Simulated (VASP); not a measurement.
Wanted: the native input for a VASP 6.6.1 run.

```yaml
Task: relaxation of cell and atoms
Functional: PBE
Potentials_or_basis: VASP PAW PBE potentials, release 64 (Ge_d, Ir, W_sv)
Cutoff: 600 eV
k_mesh: 12 × 12 × 8
Occupations: gaussian, width 0.1 eV
Spin: no spin polarisation
Dipole_correction: no
Further_INCAR_settings: ALGO = Fast; EDIFF = 1e-07; IBRION = 2; EDIFFG = -0.01; NSW = 100; ISIF = 3
```

The structure of Ge4IrW lies in POSCAR:

```
Ge4IrW
1.0
    4.6970246937      0.0000000000      0.0000000000
   -2.3485123469      4.0677427070      0.0000000000
    0.0000000000      0.0000000000      5.2434455763
Ge Ir W
4 1 1
Direct
    0.3333333333      0.6666666667      0.7494090277
    0.3333333333      0.6666666667      0.2505909723
    0.6666666667      0.3333333333      0.7494090277
    0.6666666667      0.3333333333      0.2505909723
    0.0000000000      0.0000000000      0.5000000000
    0.0000000000      0.0000000000      0.0000000000
```

The cell was generated, and may not be a known phase.

These files were run (other wordings do the same):

INCAR

```
PREC = Accurate ; ENCUT = 600
EDIFF = 1E-7 ; ISMEAR = 0
SIGMA = 0.1 ; LREAL = False
LASPH = True ; NELM = 100
ALGO = Fast ; ISIF = 3
LWAVE = False ; LCHARG = False
GGA = PE ; IBRION = 2
NSW = 100 ; EDIFFG = -0.01
```

KPOINTS

```
regular mesh
0
Gamma
  12 12 8
```

Potentials or basis: VASP PAW PBE potentials, release 64 (Ge_d, Ir, W_sv).

Command:

```bash
$ cat potpaw_PBE.64/Ge_d/POTCAR potpaw_PBE.64/Ir/POTCAR potpaw_PBE.64/W_sv/POTCAR > POTCAR
$ mpirun -np 1 vasp_std > vasp.out
```

Results of the run:

```
Relaxed volume                        : 16.70 Å³/atom
Relaxed cell                          : a = 4.693 Å, b = 4.693 Å, c = 5.253 Å, α = 90.00°, β = 90.00°, γ = 120.00°
Space group after relaxing (to 0.1 Å) : P6/mmm (No. 191)
Energy gained by relaxing             : 0.0 meV/atom
Ionic steps                           : 4
Pressure after relaxing               : 0.0 GPa
Largest force after relaxing          : 0.004 eV/Å
Band gap on the k mesh                : zero (an odd number of electrons rules out a gap without spin polarisation)
```

Caveat: spin-orbit coupling is left out, which moves the levels of the heavy elements; an odd number of electrons without spin polarisation forces a metal; a magnetic or distorted state may lie lower.

Wall time 46 min on 1 thread of Oxide Virtual Turin-like Processor (shared host), peak memory 0.58 GiB.
